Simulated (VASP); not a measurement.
# TiB (I-4m2) in VASP: notebook

The runs below take TiB through single point, with LDA.

Everything below comes from runs of VASP 6.6.1. Logs are shortened: lines on timing, memory, paths and dates and some standing lists are left out, and cuts for length are marked.

**1. The cell of the first run**

Symmetry: I-4m2, No. 119, tetragonal system. The conventional cell has a = 2.942 Å, b = 2.942 Å, c = 4.202 Å, α = 90.00°, β = 90.00°, γ = 90.00°. Within 2.4 Å of Ti (site symmetry -4m2) lie 4 B at 1.81 Å. Within 2.4 Å of B (site symmetry -4m2) lie 4 Ti at 1.81 Å.

**2. Single point, LDA (equal xx and yy strain of -1 %)**

INCAR

```
PREC     = Accurate       # precision mode
ENCUT    = 500            # plane-wave cutoff, eV
EDIFF    = 1E-6           # SCF threshold, eV
ISMEAR   = -1             # smearing method
SIGMA    = 0.05           # smearing width, eV
LREAL    = False          # projectors in reciprocal space
LASPH    = True           # aspherical terms in the spheres
NELM     = 120            # most SCF steps
ALGO     = Normal         # electronic algorithm
ISIF     = 2              # what is computed and relaxed
LWAVE    = False          # write WAVECAR
LCHARG   = False          # write CHGCAR
NBANDS   = 14             # bands
GGA_COMPAT= False
```

KPOINTS

```
Automatic mesh
0
Gamma
  13 13 13
```

POSCAR

```
TiB
1.0
    0.0000000000      2.0799900000      2.1010000000
    2.0799900000      0.0000000000      2.1010000000
    2.0799900000      2.0799900000      0.0000000000
Ti B
1 1
Direct
    0.7500000000      0.7500000000      0.7500000000
    0.0000000000      0.0000000000      0.0000000000
```

Potentials or basis: VASP PAW LDA potentials, release 64 (Ti_sv, B).

Started as:

```console
> cat potpaw_LDA.64/Ti_sv/POTCAR potpaw_LDA.64/B/POTCAR > POTCAR
> mpirun -np 1 vasp_std > vasp.out
```

OUTCAR:

```text
PREC = Accurate
   ENCUT = 500
   EDIFF = 1E-6
   ISMEAR = -1
   LREAL = False
   LASPH = True
   NELM = 120
   ISIF = 2

 ion  position               nearest neighbor table
   1  0.750  0.750  0.750-   2 1.81   2 1.81   2 1.81   2 1.81
   2  0.000  0.000  0.000-   1 1.81   1 1.81   1 1.81   1 1.81

  LATTYP: Found a body centered tetragonal cell.
 ALAT       =     2.9415500676
 C/A-ratio  =     1.4284985479

  Lattice vectors:

 A1 = (  -2.0799900000,   0.0000000000,   2.1010000000)
 A2 = (   2.0799900000,   0.0000000000,   2.1010000000)
 A3 = (   0.0000000000,   2.0799900000,  -2.1010000000)

Analysis of symmetry for initial positions (statically):
=====================================================================
 Subroutine PRICEL returns:
 Original cell was already a primitive cell.

 Routine SETGRP: Setting up the symmetry group for a
 body centered tetragonal supercell.

 Subroutine GETGRP returns: Found  8 space group operations
 (whereof  8 operations were pure point group operations)
 out of a pool of 16 trial point group operations.

The static configuration has the point symmetry D_2d.

Analysis of symmetry for dynamics (positions and initial velocities):
=====================================================================
 Subroutine PRICEL returns:
 Original cell was already a primitive cell.

 Routine SETGRP: Setting up the symmetry group for a
 body centered tetragonal supercell.

 Subroutine GETGRP returns: Found  8 space group operations
 (whereof  8 operations were pure point group operations)
 out of a pool of 16 trial point group operations.

The dynamic configuration has the point symmetry D_2d.

 Subroutine INISYM returns: Found  8 space group operations
 (whereof  8 operations are pure point group operations),
 and found     1 'primitive' translations

----------------------------------------------------------------------------------------

                                     Primitive cell

  volume of cell :      18.1794

  direct lattice vectors                    reciprocal lattice vectors
     0.000000000  2.079990000  2.101000000    -0.240385771  0.240385771  0.237981913
     2.079990000  0.000000000  2.101000000     0.240385771 -0.240385771  0.237981913
     2.079990000  2.079990000  0.000000000     0.240385771  0.240385771 -0.237981913

  length of vectors
     2.956443708  2.956443708  2.941550068     0.414977143  0.414977143  0.414977143

  position of ions in fractional coordinates (direct lattice)
     0.750000000  0.750000000  0.750000000
[... 83 lines left out ...]
   NFREE  =      0    steps in history (QN), initial steepest desc. (CG)
   ISIF   =      2    stress and relaxation
   ISYM   =      2    0-nonsym 1-usesym 2-fastsym
   POTIM  = 0.5000    time-step for ionic-motion
   TEBEG  =    0.0;   TEEND  =   0.0 temperature during run
   PSTRESS=    0.0 pullay stress
   NELECT =      15.0000    total number of electrons
   NUPDOWN=      -1.0000    fix difference up-down
   EMIN   =  10.00;   EMAX   =-10.00  energy-range for DOS
   EFERMI =   0.00;   METHOD = LEGACY
   ISMEAR =    -1;   SIGMA  =   0.05  broadening in eV -4-tet -1-fermi 0-gaus
   EFERMI_NEDOS =   21; number of points for ismear=-14 and -15
   IALGO  =     38    algorithm
   IMIX   =      4    mixing-type and parameters
     AMIX     =   0.40;   BMIX     =  1.00
     AMIX_MAG =   1.60;   BMIX_MAG =  1.00
  volume/ion in A,a.u.               =       9.09        61.34
  Fermi-wavevector in a.u.,A,eV,Ry     =   1.535486  2.901647 32.078672  2.357716
  Thomas-Fermi vector in A             =   2.642267
   LORBIT       =      0    0 simple, 1 ext, 2 COOP (PROOUT), +10 PAW based schemes
   GGA     = CA    functional components
   LHFCALC =     F    Hartree Fock is set to
   AEXX    =    0.0000 exact exchange contribution
   IVDW    =     0    specifies the selected vdW correction
   LEPSILON=     F    determine dielectric tensor
   LRPA    =     F    only Hartree local field effects (RPA)
 non-spin polarized calculation
  energy-cutoff  :      500.00
  volume of cell :       18.18
 maximum number of plane-waves:       477
 NGX is ok and might be reduce to    24

 number of electron      14.9999996 magnetization

 Free energy of the ion-electron system (eV)
  ---------------------------------------------------
  ext. energy  EPLUGINS =         0.00000000
  ---------------------------------------------------
  free energy    TOTEN  =       -11.76009776 eV

  energy without entropy =      -11.75288804  energy(sigma->0) =      -11.75649290

 E-fermi :   9.3865     XC(G=0): -13.1049

 val. band max:        9.3849703824   @ k =   0.3846   0.3077   0.0000
 cond. band min:       9.3910192842   @ k =  -0.1538   0.4615   0.3077
 fundamental gap:      0.0060489018
 Fermi energy:         9.3864639024

 k-point     1 :       0.0000    0.0000    0.0000
  band No.  band energies     occupation
      1     -44.7527      2.00000
      2     -21.2087      2.00000
      3     -21.1978      2.00000
      4     -21.1978      2.00000
      5       0.5259      2.00000
      6       7.3994      2.00000
      7       7.4360      2.00000
      8       7.4360      2.00000
      9      12.6173      0.00000
     10      12.7377      0.00000
     11      21.9971      0.00000
     12      22.2253      0.00000
     13      22.3866      0.00000
     14      22.3866      0.00000
[... 377 lines left out ...]
      1     -44.6181      2.00000
      2     -21.9471      2.00000
      3     -21.4246      2.00000
      4     -21.3664      2.00000
      5       4.1063      2.00000
      6       6.6392      2.00000
      7       8.0953      2.00000
      8       8.6976      2.00000
      9      12.7845      0.00000
     10      13.7114      0.00000
     11      15.5274      0.00000
     12      19.1672      0.00000
     13      20.1538      0.00000
     14      23.2050      0.00000

 [... further k-points ...]
[... 5 lines left out ...]
  --------------------------------------------------------------------------------------
  -------------------------------------------------------------------------------------
  Total       12.8504364     12.8504364     13.1107293      0.0000000      0.0000000     -0.0000000
  in kB     1132.5305288   1132.5305288   1155.4705755      0.0000000      0.0000000     -0.0000000
  external PRESSURE =    1140.1772111 kB  Pullay stress =       0.0000000 kB

 VOLUME and BASIS-vectors are now :
 -----------------------------------------------------------------------------
  energy-cutoff  :      500.00
  volume of cell :       18.18
      direct lattice vectors                 reciprocal lattice vectors
     0.000000000  2.079990000  2.101000000    -0.240385771  0.240385771  0.237981913
     2.079990000  0.000000000  2.101000000     0.240385771 -0.240385771  0.237981913
     2.079990000  2.079990000  0.000000000     0.240385771  0.240385771 -0.237981913

 POSITION                                       TOTAL-FORCE (eV/Angst)
 -----------------------------------------------------------------------------------
      3.11998      3.11998      3.15150         0.000000      0.000000      0.000000
      0.00000      0.00000      0.00000         0.000000      0.000000     -0.000000
 -----------------------------------------------------------------------------------
    total drift:                                0.000000      0.000000      0.000002

  FREE ENERGIE OF THE ION-ELECTRON SYSTEM (eV)
  ---------------------------------------------------
  free  energy   TOTEN  =       -11.7600977564 eV

  energy  without entropy=      -11.7528880416  energy(sigma->0) =      -11.75649290
```

Run time: 32 s. Hardware: 1 thread of Intel Xeon (Emerald Rapids), shared host; peak memory 0.17 GiB.

What came out:

```yaml
Free_energy: -11.7601 eV
Pressure: 114.0 GPa
Band_gap_on_the_k_mesh: zero (an odd number of electrons rules out a gap without spin polarisation)
```

Caveat: the cell differs from its parent crystal (equal xx and yy strain of -1 %); the cell stands under pressure; an odd number of electrons without spin polarisation forces a metal; a magnetic or distorted state may lie lower.

**3. Single point, LDA (zz strain of +2 %)**

INCAR

```
SYSTEM = TiB
PREC = Accurate
ENCUT = 500
EDIFF = 1E-6
ISMEAR = -1
SIGMA = 0.05
LREAL = .FALSE.
LASPH = .TRUE.
NELM = 120
ALGO = Normal
ISIF = 2
LWAVE = .FALSE.
LCHARG = .TRUE.
LELF = .TRUE.
LVHAR = .TRUE.
NBANDS = 14
GGA_COMPAT = .FALSE.
```

KPOINTS

```
regular mesh
0
G
  13 13 13
  0 0 0
```

POSCAR

```
TiB
1.0
    0.0000000000      2.1010000000      2.1430200000
    2.1010000000      0.0000000000      2.1430200000
    2.1010000000      2.1010000000      0.0000000000
Ti B
1 1
Direct
    0.7500000000      0.7500000000      0.7500000000
    0.0000000000      0.0000000000      0.0000000000
```

Potentials or basis: VASP PAW LDA potentials, release 64 (Ti_sv, B).

Started as:

```console
> cat potpaw_LDA.64/Ti_sv/POTCAR potpaw_LDA.64/B/POTCAR > POTCAR
> mpirun -np 1 vasp_std > vasp.out
```

Run time: 26 s. Hardware: 1 thread of Intel Xeon (Emerald Rapids), shared host; peak memory 0.17 GiB.

Results (log left out):

```yaml
Free_energy: -12.2507 eV
Pressure: 97.5 GPa
Band_gap_on_the_k_mesh: zero (an odd number of electrons rules out a gap without spin polarisation)
```

Stress tensor (GPa, compression positive):
```
 96.19   0.00   0.00
  0.00  96.19   0.00
  0.00   0.00 100.12
```

Levels at points of the mesh, in eV from the Fermi level:
| k point | band 5 | band 6 | band 7 | band 8 | band 9 | band 10 | band 11 | band 12 |
| --- | --- | --- | --- | --- | --- | --- | --- | --- |
| (0.00, 0.00, 0.00) | -8.79 | -1.90 | -1.83 | -1.83 | 3.08 | 3.31 | 12.23 | 12.37 |

Caveat: the cell differs from its parent crystal (zz strain of +2 %); the cell stands under pressure; an odd number of electrons without spin polarisation forces a metal; a magnetic or distorted state may lie lower.

(Part 1 of 2 ends here.)
